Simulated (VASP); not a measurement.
# Re (R-3m) in VASP: single point with r2SCAN

Aim: the single point of Re with r2SCAN.

All numbers are computed with VASP 6.6.1; they aren't measurements. Logs are shortened: lines on timing, memory, paths and dates and some standing lists are left out, and cuts for length are marked.

## Step 1: The cell of the first run

The structure is trigonal, space group R-3m (No. 166). Conventional cell: a = 2.786 Å, b = 2.786 Å, c = 6.688 Å, α = 90.00°, β = 90.00°, γ = 120.00°. Re (site symmetry -3m) has 12 Re at 2.75 to 2.79 Å within 3.6 Å.

## Step 2: Single point, r2SCAN

POSCAR

```
Re
1.0
    2.7861568204      0.0000000000      0.0000000000
   -1.3930784102      2.4128825854      0.0000000000
    1.3930784102      0.8042941951      2.2292403727
Re
1
Direct
    0.0000000000      0.0000000000      0.0000000000
```

INCAR.step1

```
  PREC = Accurate
  ENCUT = 520
  ISMEAR = 0
  SIGMA = 0.1
  LREAL = F
  LASPH = T
  NELM = 60
  NBANDS = 10
  GGA = PE
  ALGO = Normal
  EDIFF = 1E-4
  LWAVE = T
  LCHARG = F
```

INCAR.step2

```
  PREC = Accurate
  ENCUT = 520
  EDIFF = 1E-6
  ISMEAR = 0
  SIGMA = 0.1
  LREAL = F
  LASPH = T
  NELM = 60
  ALGO = Normal
  ISIF = 2
  LWAVE = F
  LCHARG = F
  METAGGA = R2SCAN
  LMIXTAU = T
  NBANDS = 10
  ISTART = 1
```

KPOINTS

```
Automatic mesh
0
Gamma
  15 15 15
```

Potentials or basis: VASP PAW PBE potentials, release 64 (Re).

The run is started by

```
cat potpaw_PBE.64/Re/POTCAR > POTCAR
cp INCAR.step1 INCAR
mpirun -np 1 vasp_std > vasp.out
cp INCAR.step2 INCAR
mpirun -np 1 vasp_std > vasp.out
```

OUTCAR:

```text
PREC = Accurate
   ENCUT = 520
   EDIFF = 1E-6
   ISMEAR = 0
   LREAL = F
   LASPH = T
   NELM = 60
   ISIF = 2
   METAGGA = R2SCAN
   ISTART = 1

 ion  position               nearest neighbor table
   1  0.000  0.000  0.000-

  LATTYP: Found a trigonal (rhomboedric) cell.
 ALAT       =     2.7490124133
 COS(alpha) =     0.4863968046

  Lattice vectors:

 A1 = (  -1.3930784102,   0.8042941951,   2.2292403727)
 A2 = (  -0.0000000000,  -1.6085883903,   2.2292403727)
 A3 = (   1.3930784102,   0.8042941951,   2.2292403727)

Analysis of symmetry for initial positions (statically):
=====================================================================
 Subroutine PRICEL returns:
 Original cell was already a primitive cell.

 Routine SETGRP: Setting up the symmetry group for a
 trigonal (rhombohedral) supercell.

 Subroutine GETGRP returns: Found 12 space group operations
 (whereof 12 operations were pure point group operations)
 out of a pool of 12 trial point group operations.

The static configuration has the point symmetry D_3d.

Analysis of symmetry for dynamics (positions and initial velocities):
=====================================================================
 Subroutine PRICEL returns:
 Original cell was already a primitive cell.

 Routine SETGRP: Setting up the symmetry group for a
 trigonal (rhombohedral) supercell.

 Subroutine GETGRP returns: Found 12 space group operations
 (whereof 12 operations were pure point group operations)
 out of a pool of 12 trial point group operations.

The dynamic configuration has the point symmetry D_3d.

 Subroutine INISYM returns: Found 12 space group operations
 (whereof 12 operations are pure point group operations),
 and found     1 'primitive' translations

----------------------------------------------------------------------------------------

                                     Primitive cell

  volume of cell :      14.9864

  direct lattice vectors                    reciprocal lattice vectors
     2.786156820  0.000000000  0.000000000     0.358917342  0.207221024 -0.299055532
    -1.393078410  2.412882585  0.000000000     0.000000000  0.414442048 -0.149527766
     1.393078410  0.804294195  2.229240373     0.000000000  0.000000000  0.448583299

  length of vectors
     2.786156820  2.786156820  2.749012413     0.511073794  0.440591380  0.448583299
[... 82 lines left out ...]
   NSW    =      0    number of steps for IOM
   IBRION =     -1    ionic relax: 0-MD 1-quasi-New 2-CG
   NFREE  =      0    steps in history (QN), initial steepest desc. (CG)
   ISIF   =      2    stress and relaxation
   ISYM   =      2    0-nonsym 1-usesym 2-fastsym
   POTIM  = 0.5000    time-step for ionic-motion
   TEBEG  =    0.0;   TEEND  =   0.0 temperature during run
   PSTRESS=    0.0 pullay stress
   NELECT =       7.0000    total number of electrons
   NUPDOWN=      -1.0000    fix difference up-down
   EMIN   =  10.00;   EMAX   =-10.00  energy-range for DOS
   EFERMI =   0.00;   METHOD = LEGACY
   ISMEAR =     0;   SIGMA  =   0.10  broadening in eV -4-tet -1-fermi 0-gaus
   EFERMI_NEDOS =   21; number of points for ismear=-14 and -15
   IALGO  =     38    algorithm
   IMIX   =      4    mixing-type and parameters
     AMIX     =   0.40;   BMIX     =  1.00
     AMIX_MAG =   1.60;   BMIX_MAG =  1.00
  volume/ion in A,a.u.               =      14.99       101.13
  Fermi-wavevector in a.u.,A,eV,Ry     =   1.270207  2.400344 21.952004  1.613427
  Thomas-Fermi vector in A             =   2.403207
   LORBIT       =      0    0 simple, 1 ext, 2 COOP (PROOUT), +10 PAW based schemes
   METAGGA = R2SCAN    functional components
   LHFCALC =     F    Hartree Fock is set to
   AEXX    =    0.0000 exact exchange contribution
   IVDW    =     0    specifies the selected vdW correction
   LEPSILON=     F    determine dielectric tensor
   LRPA    =     F    only Hartree local field effects (RPA)
 non-spin polarized calculation
 Gauss-broadening in eV      SIGMA  =   0.10
  energy-cutoff  :      520.00
  volume of cell :       14.99
 maximum number of plane-waves:       414
 NGX is ok and might be reduce to    24

 number of electron       7.0000000 magnetization

 Free energy of the ion-electron system (eV)
  ---------------------------------------------------
  ext. energy  EPLUGINS =         0.00000000
  ---------------------------------------------------
  free energy    TOTEN  =       -52.38547351 eV

  energy without entropy =      -52.38145059  energy(sigma->0) =      -52.38346205

 E-fermi :   7.7475     XC(G=0): -14.8799

 val. band max:        7.7339157437   @ k =   0.2667   0.4667   0.0667
 cond. band min:       7.7489825312   @ k =  -0.2000   0.0667   0.0667
 fundamental gap:      0.0150667875
 Fermi energy:         7.7474949684

 k-point     1 :       0.0000    0.0000    0.0000
  band No.  band energies     occupation
      1      -2.7592      2.00000
      2       5.6396      2.00000
      3       5.6396      2.00000
      4       6.0452      2.00000
      5       9.1042      0.00000
      6       9.1042      0.00000
      7      22.2460      0.00000
      8      28.0415      0.00000
      9      28.0415      0.00000
     10      28.6792      0.00000
[... 287 lines left out ...]
 k-point    24 :      -0.0667    0.1333    0.0000
  band No.  band energies     occupation
      1      -2.2123      2.00000
      2       5.2771      2.00000
      3       5.8884      2.00000
      4       6.2835      2.00000
      5       8.7397      0.00000
      6       9.1441      0.00000
      7      23.2721      0.00000
      8      26.1800      0.00000
      9      28.5099      0.00000
     10      29.8061      0.00000

 [... further k-points ...]

------------------------ aborting loop because EDIFF is reached ----------------------------------------

  FORCE on cell =-STRESS in cart. coord.  units (eV):
  Direction    XX          YY          ZZ          XY          YZ          ZX
  --------------------------------------------------------------------------------------
  -------------------------------------------------------------------------------------
  Total       -0.8108612     -0.8108612     -0.0247580     -0.0000000      0.0000000     -0.0000000
  in kB      -86.6878928    -86.6878928     -2.6468363     -0.0000000      0.0000000     -0.0000000
  external PRESSURE =     -58.6742073 kB  Pullay stress =       0.0000000 kB

 VOLUME and BASIS-vectors are now :
 -----------------------------------------------------------------------------
  energy-cutoff  :      520.00
  volume of cell :       14.99
      direct lattice vectors                 reciprocal lattice vectors
     2.786156820  0.000000000  0.000000000     0.358917342  0.207221024 -0.299055532
    -1.393078410  2.412882585  0.000000000     0.000000000  0.414442048 -0.149527766
     1.393078410  0.804294195  2.229240373     0.000000000  0.000000000  0.448583299

 POSITION                                       TOTAL-FORCE (eV/Angst)
 -----------------------------------------------------------------------------------
      0.00000      0.00000      0.00000        -0.000000      0.000000      0.000000
 -----------------------------------------------------------------------------------
    total drift:                                0.000000     -0.000000      0.000000

  FREE ENERGIE OF THE ION-ELECTRON SYSTEM (eV)
  ---------------------------------------------------
  free  energy   TOTEN  =       -52.3854735103 eV

  energy  without entropy=      -52.3814505928  energy(sigma->0) =      -52.38346205
```

OUTCAR.step1:

```text
PREC = Accurate
   ENCUT = 520
   ISMEAR = 0
   LREAL = F
   LASPH = T
[... 529 lines left out ...]

 POSITION                                       TOTAL-FORCE (eV/Angst)
 -----------------------------------------------------------------------------------
      0.00000      0.00000      0.00000         0.000000      0.000000      0.000000
 -----------------------------------------------------------------------------------
    total drift:                                0.000000     -0.000000      0.000000

  FREE ENERGIE OF THE ION-ELECTRON SYSTEM (eV)
  ---------------------------------------------------
  free  energy   TOTEN  =       -12.3604254815 eV

  energy  without entropy=      -12.3561624330  energy(sigma->0) =      -12.35829396
```

OSZICAR.step1:

```text
N       E                     dE             d eps       ncg     rms          rms(c)
DAV:   1     0.534588835266E+01    0.53459E+01   -0.34359E+03 10834   0.769E+02
DAV:   2    -0.126599910008E+02   -0.18006E+02   -0.16708E+02 10588   0.163E+02
DAV:   3    -0.130703707210E+02   -0.41038E+00   -0.39981E+00 11432   0.406E+01
DAV:   4    -0.130727950765E+02   -0.24244E-02   -0.24206E-02 11366   0.162E+00
DAV:   5    -0.130727989743E+02   -0.38977E-05   -0.38983E-05  9556   0.301E-02    0.291E+01
DAV:   6    -0.125512696435E+02    0.52153E+00   -0.42960E-01 10828   0.176E+01    0.118E+01
DAV:   7    -0.123671530746E+02    0.18412E+00   -0.33500E-01 10930   0.148E+01    0.860E-01
DAV:   8    -0.123607656167E+02    0.63875E-02   -0.36532E-03 10392   0.559E-01    0.163E-01
DAV:   9    -0.123604159024E+02    0.34971E-03   -0.31392E-04  9126   0.170E-01    0.209E-02
DAV:  10    -0.123604254815E+02   -0.95791E-05   -0.14749E-05  4204   0.366E-02
   1 F= -.12360425E+02 E0= -.12358294E+02  d E =-.426305E-02
```

Run time: 80 s. Hardware: 1 thread of Intel Xeon 6975P-C (Granite Rapids), shared host; peak memory 0.18 GiB.

Results:

* Free energy: -52.3855 eV
* Pressure: -5.9 GPa
* Band gap on the k mesh: zero (an odd number of electrons rules out a gap without spin polarisation)

Levels at points of the mesh, in eV from the Fermi level:
| k point | band 2 | band 3 | band 4 | band 5 | band 6 | band 7 |
| --- | --- | --- | --- | --- | --- | --- |
| (0.00, 0.00, 0.00) | -2.11 | -2.11 | -1.70 | 1.36 | 1.36 | 14.50 |

Caveat: the stress differs along the axes, from -9 to -0 GPa; the PAW data sets were made with another functional, which shifts forces and pressure a little; spin-orbit coupling is left out, which moves the levels of the heavy elements.
